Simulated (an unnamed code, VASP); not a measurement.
Cr in VASP and in the unnamed code

Contents of INCAR:

```
SYSTEM = Cr
PREC     = Accurate       ! precision mode
ENCUT    = 500            ! plane-wave cutoff, eV
EDIFF    = 1E-6           ! SCF threshold, eV
ISMEAR   = -1             ! smearing method
SIGMA    = 0.05           ! smearing width, eV
LREAL    = .FALSE.        ! projectors in reciprocal space
LASPH    = .TRUE.         ! aspherical terms in the spheres
NELM     = 200            ! most SCF steps
ALGO     = Normal         ! electronic algorithm
ISIF     = 2              ! what is computed and relaxed
LWAVE    = .FALSE.        ! write WAVECAR
LCHARG   = .TRUE.         ! write CHGCAR
ISPIN    = 2              ! spin polarisation
MAGMOM   = 1.011 -1.011   ! initial moments
LORBIT   = 11             ! projections on sites
LMAXMIX  = 4              ! l up to which the mixer works
GGA      = PE             ! functional
LELF     = .TRUE.         ! ELF
LVHAR    = .TRUE.       
NBANDS   = 23             ! bands
GGA_COMPAT= .FALSE.
```

KPOINTS

```
Automatic mesh
0
G
  12 12 12
  0 0 0
```

File POSCAR:

```
Cr
1.0
    2.9391932559      0.0000000000      0.0000000000
    0.0000000000      2.9391932559      0.0000000000
    0.0000000000      0.0000000000      2.9411924489
Cr
2
Direct
    1.0000000000      0.0000000000      0.0000000000
    0.5000000000      0.5000000000      0.5000000000
```

Input for the unnamed code:

```yaml
crystal:
  lattice:
    - [2.9391932559, 0.0, 0.0]
    - [0.0, 2.9391932559, 0.0]
    - [0.0, 0.0, 2.9411924489]
  atoms:
    - { symbol: Cr, position: [1.0, 0.0, 0.0], spin: 1.011 }
    - { symbol: Cr, position: [0.5, 0.5, 0.5], spin: -1.011 }
hamiltonian:
  xc: pbe
  pseudopotentials:
    kind: paw
    paw:
      Cr: "pseudopotentials/Cr.paw"
basis:
  ecutwfc: 420
  fft_grid_basis: typed
kpoints:
  mp_grid: { grid: [12, 12, 12], shift: [0, 0, 0] }
magnetization:
  spin_polarized: true
scf:
  occupations: { method: fermi_dirac, width: 0.05 }
  lower_state_search: "off"
output:
  stress: true
  write_density: true
  write_potential: true
  elf: true
  volumetric_format: npy
```

Alike in both runs: task single point; functional PBE; k mesh 12 × 12 × 12; occupations fermi-dirac, width 0.05 eV; collinear spin.

|  | VASP | unnamed code |
| --- | --- | --- |
| version | VASP 6.6.1 | unnamed code |
| potentials or method | VASP PAW PBE potentials, release 64 (Cr_pv) | plane waves (420 eV) with PAW, scalar-relativistic |
| plane-wave cutoff (eV) | 500 | 420 |
| valence electrons in the cell | 24 | 28 |

The unnamed code gave:

```
pressure (GPa)                                                : -10.7
traceless stress, the component that is largest in VASP (GPa) : -0.14
net moment per atom (μB)                                      : 0.00
size of the moment on the site where the two differ most (μB) : 1.52
```

**Question.** Estimate VASP's values.

**Answer.** Pressure (GPa): -10.6; traceless stress, the component that is largest in VASP (GPa): -0.14; net moment per atom (μB): 0.00; size of the moment on the site where the two differ most (μB): 1.64.

Site moments also hang on the region over which each program counts them. With one functional, cell and mesh, what is left measures potentials, basis and numerics. VASP's potentials hold 24 valence electrons a cell and the unnamed code's 28, so a difference there can come from the potentials and not from the codes.

Run times:

- unnamed code: 16 s of wall time on 1 thread of an Intel Xeon Platinum 8259CL (Skylake/Cascade Lake), started by `dft run input.yaml --threads 1 --pin off --max-ram 3584MiB --backend cpu --events-out ev --progress --plain --runs-dir out`.

Each run was timed once on a host shared with other jobs, which can slow it. A time includes anything else that the run computed. The unnamed code was a development build.
